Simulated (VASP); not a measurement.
Input of a VASP 6.6.1 run:

The input INCAR:

```
  PREC = Accurate
  ENCUT = 700
  EDIFF = 1E-6
  ISMEAR = -1
  SIGMA = 0.1
  LREAL = False
  LASPH = True
  NELM = 120
  ALGO = Normal
  ISIF = 2
  LWAVE = False
  LCHARG = False
  GGA = PE
  NBANDS = 69
  GGA_COMPAT = False
```

Contents of KPOINTS:

```
Automatic mesh
0
Gamma
  5 5 5
```

POSCAR

```
Cd2O3
1.0
    2.7908571329      4.8339063508     -0.0000001708
   -2.7908571329      4.8339063508     -0.0000001708
    0.0000000000     -3.2226040765      4.4544058303
Cd O
4 6
Direct
    0.3630875032      0.3630875032      0.0892625096
    0.1369124968      0.1369124968      0.4107374904
    0.6369124968      0.6369124968      0.9107374904
    0.8630875032      0.8630875032      0.5892625096
    0.5418770952      0.9581229048      0.7500000000
    0.2500000000      0.5418770952      0.7500000000
    0.9581229048      0.2500000000      0.7500000000
    0.4581229048      0.0418770952      0.2500000000
    0.7500000000      0.4581229048      0.2500000000
    0.0418770952      0.7500000000      0.2500000000
```

Potentials or basis: VASP PAW PBE potentials, release 64 (Cd_sv_GW, O).

The run is started by

```console
$ cat potpaw_PBE.64/Cd_sv_GW/POTCAR potpaw_PBE.64/O/POTCAR > POTCAR
$ mpirun -np 1 vasp_std > vasp.out
```

Q: What does it give for the largest force?

A: 0.006 eV/Å.

Q: What does it give for the pressure?

A: 19.9 GPa.

Forces on the atoms (eV/Å):
```
Cd   0.000  0.000  0.001
Cd   0.000  0.000 -0.001
Cd   0.000  0.000 -0.001
Cd   0.000  0.000  0.001
O   -0.006  0.000  0.000
O    0.003 -0.006  0.000
O    0.003  0.006  0.000
O    0.006  0.000  0.000
O   -0.003  0.006  0.000
O   -0.003 -0.006  0.000
```

Caveat: the cell stands under pressure.

The PBE single point behind this (10 atoms in its input) took 7.8 min (wall time) on one MPI rank of Intel Xeon Platinum 8375C (Ice Lake). The host was shared, so the time is rough.
